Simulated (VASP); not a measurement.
# MgO (Periclase) (Fm-3m) in VASP: notebook

The runs below take MgO (Periclase) through vibrations by perturbation theory, elastic constants, with LDA.

All numbers are computed with VASP 6.6.1; they aren't measurements. Logs are shortened: lines on timing, memory, paths and dates and some standing lists are left out, and cuts for length are marked.

## 1. The cell of the first run

The structure is cubic, space group Fm-3m (No. 225). Conventional cell: a = 4.159 Å, b = 4.159 Å, c = 4.159 Å, α = 90.00°, β = 90.00°, γ = 90.00°. Within 2.8 Å of Mg (site symmetry m-3m) lie 6 O at 2.08 Å. O (site symmetry m-3m) has 6 Mg at 2.08 Å within 2.8 Å.

## 2. Vibrations by perturbation theory, LDA

Input file INCAR:

```
PREC     = Accurate       # precision mode
ENCUT    = 600            # plane-wave cutoff, eV
EDIFF    = 1E-8           # SCF threshold, eV
ISMEAR   = 0              # smearing method
SIGMA    = 0.01           # smearing width, eV
LREAL    = F              # projectors in reciprocal space
LASPH    = T              # aspherical terms in the spheres
NELM     = 120            # most SCF steps
ALGO     = Normal         # electronic algorithm
ISIF     = 2              # what is computed and relaxed
LWAVE    = F              # write WAVECAR
LCHARG   = F              # write CHGCAR
IBRION   = 8              # ionic algorithm
NSW      = 1              # ionic steps
LEPSILON = T              # dielectric tensor by DFPT
GGA_COMPAT= F
```

Input file KPOINTS:

```
regular mesh
0
Gamma
  10 10 10
```

Input file POSCAR:

```
MgO
1.0
    0.0000000000      2.0795819350      2.0795819350
    2.0795819350      0.0000000000      2.0795819350
    2.0795819350      2.0795819350      0.0000000000
Mg O
1 1
Direct
    0.0000000000      0.0000000000      0.0000000000
    0.5000000000      0.5000000000      0.5000000000
```

Potentials or basis: VASP PAW LDA potentials, release 64 (Mg, O).

Started as:

```sh
$ cat potpaw_LDA.64/Mg/POTCAR potpaw_LDA.64/O/POTCAR > POTCAR
$ mpirun -np 1 vasp_std > vasp.out
```

OUTCAR:

```text
PREC = Accurate
   ENCUT = 600
   EDIFF = 1E-8
   ISMEAR = 0
   LREAL = F
   LASPH = T
   NELM = 120
   ISIF = 2
   IBRION = 8
   NSW = 1
   LEPSILON = T

 ion  position               nearest neighbor table
   1  0.000  0.000  0.000-   2 2.08   2 2.08   2 2.08   2 2.08   2 2.08   2 2.08
   2  0.500  0.500  0.500-   1 2.08   1 2.08   1 2.08   1 2.08   1 2.08   1 2.08

  LATTYP: Found a face centered cubic cell.
 ALAT       =     4.1591638700

  Lattice vectors:

 A1 = (   0.0000000000,   2.0795819350,   2.0795819350)
 A2 = (   2.0795819350,   0.0000000000,   2.0795819350)
 A3 = (   2.0795819350,   2.0795819350,   0.0000000000)

Analysis of symmetry for initial positions (statically):
=====================================================================
 Subroutine PRICEL returns:
 Original cell was already a primitive cell.

 Routine SETGRP: Setting up the symmetry group for a
 face centered cubic supercell.

 Subroutine GETGRP returns: Found 48 space group operations
 (whereof 48 operations were pure point group operations)
 out of a pool of 48 trial point group operations.

The static configuration has the point symmetry O_h .

Analysis of symmetry for dynamics (positions and initial velocities):
=====================================================================
 Subroutine PRICEL returns:
 Original cell was already a primitive cell.

 Routine SETGRP: Setting up the symmetry group for a
 face centered cubic supercell.

 Subroutine GETGRP returns: Found 48 space group operations
 (whereof 48 operations were pure point group operations)
 out of a pool of 48 trial point group operations.

The dynamic configuration has the point symmetry O_h .

 Subroutine INISYM returns: Found 48 space group operations
 (whereof 48 operations are pure point group operations),
 and found     1 'primitive' translations

----------------------------------------------------------------------------------------

                                     Primitive cell

  volume of cell :      17.9870

  direct lattice vectors                    reciprocal lattice vectors
     0.000000000  2.079581935  2.079581935    -0.240432941  0.240432941  0.240432941
     2.079581935  0.000000000  2.079581935     0.240432941 -0.240432941  0.240432941
     2.079581935  2.079581935  0.000000000     0.240432941  0.240432941 -0.240432941

  length of vectors
     2.940972977  2.940972977  2.940972977     0.416442069  0.416442069  0.416442069

  position of ions in fractional coordinates (direct lattice)
     0.000000000  0.000000000  0.000000000
     0.500000000  0.500000000  0.500000000

  ion indices of the primitive-cell ions
   primitive index   ion index
                 1           1
                 2           2

----------------------------------------------------------------------------------------

 KPOINTS: regular mesh

Automatic generation of k-mesh.
 Grid dimensions read from file:
 generate k-points for:   10   10   10

 Generating k-lattice:

  Cartesian coordinates                     Fractional coordinates (reciprocal lattice)
    -0.024043294  0.024043294  0.024043294     0.100000000  0.000000000  0.000000000
     0.024043294 -0.024043294  0.024043294     0.000000000  0.100000000  0.000000000
[... 413 lines left out ...]
  free energy    TOTEN  =        -0.11185226 eV

  energy without entropy =       -0.11185226

------------------------ aborting loop because EDIFF is reached ----------------------------------------

--------------------------------------- Ionic step        2  -------------------------------------------

------------------------ aborting loop because EDIFF is reached ----------------------------------------

--------------------------------------- Ionic step        3  -------------------------------------------

------------------------ aborting loop because EDIFF is reached ----------------------------------------

 PIEZOELECTRIC TENSOR FIELD DIRECTION 3  (e Angst)
 -----------------------------------------------------------------------------
    -0.00015  0.00000  0.00000           ( -0.00001  0.00000  0.00000)
     0.00000 -0.00015  0.00000           (  0.00000 -0.00001 -0.00000)
     0.00000 -0.00000 -0.00018           (  0.00000 -0.00000 -0.00001)

 PIEZOELECTRIC TENSOR FIELD DIRECTION 3  (C/m^2)
 -----------------------------------------------------------------------------
    -0.00014  0.00000  0.00000
     0.00000 -0.00014  0.00000
     0.00000 -0.00000 -0.00016

--------------------------------------- Ionic step        4  -------------------------------------------

------------------------ aborting loop because EDIFF is reached ----------------------------------------

[... ionic steps 5 to 6 ...]

--------------------------------------- Ionic step        7  -------------------------------------------

 Free energy of the ion-electron system (eV)
  ---------------------------------------------------
  ---------------------------------------------------
  free energy    TOTEN  =        -0.35282111 eV

  energy without entropy =       -0.35282111

------------------------ aborting loop because EDIFF is reached ----------------------------------------

 INTERNAL STRAIN TENSOR  FOR ION    2  DIRECTION 1   (eV/Angst):
 -----------------------------------------------------------------------------
    -0.00491 -0.00000  0.00000
    -0.00000  0.00714  0.00000
     0.00000  0.00000  0.00714

 MACROSCOPIC STATIC DIELECTRIC TENSOR (including local field effects in DFT)
 ------------------------------------------------------
           3.103452     0.000000    -0.000000
          -0.000000     3.103452     0.000000
           0.000000    -0.000000     3.103452
 ------------------------------------------------------

 PIEZOELECTRIC TENSOR (including local field effects)  for field in x, y, z        (e  Angst)
          XX          YY          ZZ          XY          YZ          ZX
  --------------------------------------------------------------------------------
  x     0.00000     0.00000     0.00000     0.00000     0.00000     0.00000
  y     0.00000     0.00000     0.00000     0.00000     0.00000     0.00000
  z     0.00000     0.00000     0.00000     0.00000     0.00000     0.00000

 PIEZOELECTRIC TENSOR (including local field effects)  for field in x, y, z        (C/m^2)
          XX          YY          ZZ          XY          YZ          ZX
  --------------------------------------------------------------------------------
  x     0.00000     0.00000     0.00000     0.00000     0.00000     0.00000
  y     0.00000     0.00000     0.00000     0.00000     0.00000     0.00000
  z     0.00000     0.00000     0.00000     0.00000     0.00000     0.00000

 BORN EFFECTIVE CHARGES (including local field effects) (in |e|, cummulative output)
 ---------------------------------------------------------------------------------
 ion    1
    1     1.95246    -0.00000    -0.00000
    2    -0.00000     1.95246    -0.00000
    3     0.00000     0.00000     1.95246
 ion    2
    1    -1.95246     0.00000     0.00000
    2     0.00000    -1.95246     0.00000
    3    -0.00000    -0.00000    -1.95246

 INTERNAL STRAIN TENSOR FOR ION    2 for displacements in x,y,z  (eV/Angst):
          X           Y           Z          XY          YZ          ZX
  --------------------------------------------------------------------------------
  x     0.00000     0.00000     0.00000     0.00000     0.00000     0.00000
  y     0.00000     0.00000     0.00000     0.00000     0.00000     0.00000
  z     0.00000     0.00000     0.00000     0.00000     0.00000     0.00000

 SECOND DERIVATIVES (NOT SYMMETRIZED)
 ------------------------------------
               1X          1Y          1Z          2X          2Y          2Z
  1X    -6.093643    0.000000    0.000000    6.093643    0.000000    0.000000
  1Y     0.000000   -6.093643    0.000000    0.000000    6.093643    0.000000
  1Z     0.000000    0.000000   -6.093643    0.000000    0.000000    6.093643
  2X     6.102582    0.000000    0.000000   -6.102582    0.000000    0.000000
  2Y     0.000000    6.102582    0.000000    0.000000   -6.102582    0.000000
  2Z     0.000000    0.000000    6.102582    0.000000    0.000000   -6.102582

 Eigenvectors and eigenvalues of the dynamical matrix
 ----------------------------------------------------

   1 f  =   12.429479 THz    78.096719 2PiTHz  414.602789 cm-1    51.404171 meV
             X         Y         Z           dx          dy          dz
      0.000000  0.000000  0.000000    -0.000000    0.629780   -0.000000
      2.079582  2.079582  2.079582     0.000000   -0.776774    0.000000
[... 21 lines left out ...]
   6 f/i=    0.004457 THz     0.028002 2PiTHz    0.148660 cm-1     0.018431 meV
             X         Y         Z           dx          dy          dz
      0.000000  0.000000  0.000000     0.689587   -0.354499   -0.046669
      2.079582  2.079582  2.079582     0.559092   -0.287415   -0.037838

--------------------------------------------------------------------------------------------------------

 MACROSCOPIC STATIC DIELECTRIC TENSOR IONIC CONTRIBUTION
 ------------------------------------------------------
           6.288899    -0.000000     0.000000
          -0.000000     6.288899    -0.000000
           0.000000    -0.000000     6.288899
 ------------------------------------------------------

 ELASTIC MODULI CONTR FROM IONIC RELAXATION (kBar)
 Direction    XX          YY          ZZ          XY          YZ          ZX
 --------------------------------------------------------------------------------
 XX           0.0000      0.0000      0.0000      0.0000      0.0000      0.0000
 YY           0.0000      0.0000      0.0000      0.0000      0.0000      0.0000
 ZZ           0.0000      0.0000      0.0000      0.0000      0.0000      0.0000
 XY           0.0000      0.0000      0.0000      0.0000      0.0000      0.0000
 YZ           0.0000      0.0000      0.0000      0.0000      0.0000      0.0000
 ZX           0.0000      0.0000      0.0000      0.0000      0.0000      0.0000
 --------------------------------------------------------------------------------

 PIEZOELECTRIC TENSOR IONIC CONTR  for field in x, y, z        (C/m^2)
          XX          YY          ZZ          XY          YZ          ZX
  --------------------------------------------------------------------------------
  x     0.00000     0.00000     0.00000     0.00000     0.00000     0.00000
  y     0.00000     0.00000     0.00000     0.00000     0.00000     0.00000
  z     0.00000     0.00000     0.00000     0.00000     0.00000     0.00000
```

It took 65 s on 1 thread of Intel Xeon Platinum 8375C at 2.90GHz (Ice Lake), shared host; peak memory 0.18 GiB.

What came out:

```
Electronic dielectric tensor (diagonal)                 : 3.10
Born charges (mean of the diagonal)                     : Mg +1.95; O -1.95 e
Highest phonon frequency at Γ, LO-TO splitting left out : 415 cm⁻¹
```

Phonon frequencies in cm⁻¹ (negative: imaginary):
| q point | frequencies |
| --- | --- |
| (0.000, 0.000, 0.000) | 0 0 0 415 415 415 |

Electronic dielectric tensor:
```
3.10 0.00 0.00
0.00 3.10 0.00
0.00 0.00 3.10
```

Born effective charge tensors (e):
atom 1, Mg
```
1.95 0.00 0.00
0.00 1.95 0.00
0.00 0.00 1.95
```
atom 2, O
```
-1.95  0.00  0.00
 0.00 -1.95  0.00
 0.00  0.00 -1.95
```

Caveat: the cell wasn't relaxed at this level first, which shifts response properties.

## 3. Elastic constants, LDA

Input file INCAR:

```
SYSTEM = MgO
PREC = Accurate
ENCUT = 600
EDIFF = 1E-8
ISMEAR = 0
SIGMA = 0.01
LREAL = .False.
LASPH = .True.
NELM = 120
ALGO = Normal
ISIF = 3
LWAVE = .False.
LCHARG = .True.
IBRION = 6
NFREE = 2
POTIM = 0.015
NSW = 1
GGA_COMPAT = .False.
```

Input file KPOINTS:

```
regular mesh
0
Gamma
  10 10 10
  0 0 0
```

POSCAR is that of step 2.

Potentials or basis: VASP PAW LDA potentials, release 64 (Mg, O).

Started as:

```sh
$ cat potpaw_LDA.64/Mg/POTCAR potpaw_LDA.64/O/POTCAR > POTCAR
$ mpirun -np 1 vasp_std > vasp.out
```

It took 3.1 min on 1 thread of Intel Xeon Platinum 8375C at 2.90GHz (Ice Lake), shared host; peak memory 0.22 GiB.

The run converged. Its results:

```yaml
Elastic_constants_C11_C12_C44: 326, 94, 155 GPa
Voigt_bulk_modulus: 171 GPa
Highest_phonon_frequency_at_Γ_LO-TO_splitting_left_out: 415 cm⁻¹
```

Phonon frequencies in cm⁻¹ (negative: imaginary):
```
              q point        frequencies
(0.000, 0.000, 0.000)  0 0 0 415 415 415
```

Elastic tensor in Voigt notation (GPa, in the Cartesian axes of the cell as first typed):
```
326  94  94   0   0   0
 94 326  94   0   0   0
 94  94 326   0   0   0
  0   0   0 155   0   0
  0   0   0   0 155   0
  0   0   0   0   0 155
```

Clamped-ion elastic tensor (GPa):
```
326  94  94   0   0   0
 94 326  94   0   0   0
 94  94 326   0   0   0
  0   0   0 155   0   0
  0   0   0   0 155   0
  0   0   0   0   0 155
```

Pressure term: the cell is under a tension of 2.0 GPa (a pressure of −2.0 GPa), the mean of the first three numbers on OUTCAR's first "in kB" line. By the convention of its IBRION = 6 tables, VASP leaves the pressure out of the nine constants of the upper-left block (C11, C12, …, C33). The slopes of stress against strain, which give the moduli and decide stability, include it. So 2.0 GPa was taken from those nine, and the others, such as C44, are unchanged. That makes C11 326 GPa in place of 328, and the Voigt bulk modulus 171 GPa in place of 173.

Caveat: the cell is under stress, which shifts elastic constants.
